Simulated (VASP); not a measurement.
SnO2: relaxation of cell and atoms with PBE

SnO2:

```
Sn O
1.0
     3.32990    0.00000    0.00000
     0.00000    3.32990    0.00000
     0.00000    0.00000    4.86321
Sn O
2 4
Direct
  0.50000 0.50000 0.50000
  0.00000 0.00000 0.00000
  0.00000 0.50000 0.69325
  0.50000 0.00000 0.80675
  0.50000 0.00000 0.30675
  0.00000 0.50000 0.19325
```

```
Program                : VASP 6.6.1
Task                   : relaxation of cell and atoms
Functional             : PBE
Potentials or basis    : VASP PAW PBE potentials, release 64 (Sn_d, O)
Cutoff                 : 600 eV
k mesh                 : 6 × 6 × 4
Occupations            : gaussian, width 0.1 eV
Spin                   : no spin polarisation
Dipole correction      : no
Further INCAR settings : ALGO = Normal; EDIFF = 1e-06; IBRION = 2; EDIFFG = -0.05; NSW = 80; ISIF = 3
```

| Item | Value |
| --- | --- |
| Relaxed volume | 11.86 Å³/atom |
| Relaxed cell | a = 3.599 Å, b = 3.599 Å, c = 5.495 Å, α = 90.00°, β = 90.00°, γ = 90.00° |
| Space group after relaxing (to 0.1 Å) | P4_2/nmc (No. 137) |
| Energy gained by relaxing | 578.8 meV/atom |
| Ionic steps | 9 |
| Pressure after relaxing | 0.1 GPa |
| Largest force after relaxing | 0.021 eV/Å |
| Band gap on the k mesh | 0.73 eV (least direct gap 0.79 eV) |

Forces on the atoms (eV/Å):
```
Sn   0.000  0.000  0.000
Sn   0.000  0.000  0.000
O    0.000  0.000 -0.021
O    0.000  0.000  0.021
O    0.000  0.000  0.021
O    0.000  0.000 -0.021
```

Stress tensor (GPa, compression positive):
```
0.04 0.00 0.00
0.00 0.04 0.00
0.00 0.00 0.25
```

The path:
```tsv
step	energy change (eV)	largest force (eV/Å)	pressure (GPa)	volume (Å³)
1	0.0000	1.0876	87.34	53.92
2	1.1493	0.8574	-31.94	101.91
3	-3.3305	0.4097	-4.45	71.26
4	-3.3559	0.3576	-1.36	70.01
5	-3.3592	0.3301	0.30	69.39
6	-3.3933	0.3514	0.21	69.64
7	-3.4234	0.3758	0.37	70.12
8	-3.4503	0.2582	0.21	70.48
9	-3.4728	0.0207	0.11	71.16
```

Final structure:
```yaml
crystal:
  lattice:
    - [3.59862, 0.00000, 0.00000]
    - [0.00000, 3.59862, 0.00000]
    - [0.00000, 0.00000, 5.49461]
  atoms:
    - { symbol: Sn, position: [0.50000, 0.50000, 0.50000] }
    - { symbol: Sn, position: [0.00000, 0.00000, 0.00000] }
    - { symbol: O, position: [0.00000, 0.50000, 0.67963] }
    - { symbol: O, position: [0.50000, 0.00000, 0.82037] }
    - { symbol: O, position: [0.50000, 0.00000, 0.32037] }
    - { symbol: O, position: [0.00000, 0.50000, 0.17963] }
```

Levels at points of the mesh, in eV from the valence-band top:
```
           k point  band 23  band 24  band 25  band 26  band 27  band 28  band 29  band 30
(0.00, 0.00, 0.00)    -0.85    -0.45    -0.06    -0.06     0.73     3.93     7.23     7.46
(0.50, 0.00, 0.00)    -1.08    -1.08    -0.47    -0.47     4.29     4.29     7.66     7.66
(0.50, 0.50, 0.00)    -0.38    -0.38     0.00     0.00     5.39     5.39     7.21     7.21
(0.00, 0.00, 0.50)    -1.08    -1.08    -0.02    -0.02     3.25     3.25     6.47     6.47
(0.50, 0.00, 0.50)    -1.22    -1.22    -1.21    -1.21     4.54     4.54     8.35     8.35
(0.50, 0.50, 0.50)    -0.37    -0.37    -0.37    -0.37     5.71     5.71     9.49     9.49
```

Wall time 7.7 min on 1 thread of Intel(R) Xeon(R) 6975P-C (Granite Rapids), with other jobs on the host, peak memory 0.21 GiB.

Caveat: the volume moved by over 15 % at a fixed basis, so the end points are rough; semilocal functionals underestimate gaps, and a narrow one can read as zero; spin-orbit coupling is left out, which moves the levels of the heavy elements; the relaxation stopped at a loose force limit of 0.05 eV/Å, so its end isn't a converged minimum. A k mesh can miss the band edges.
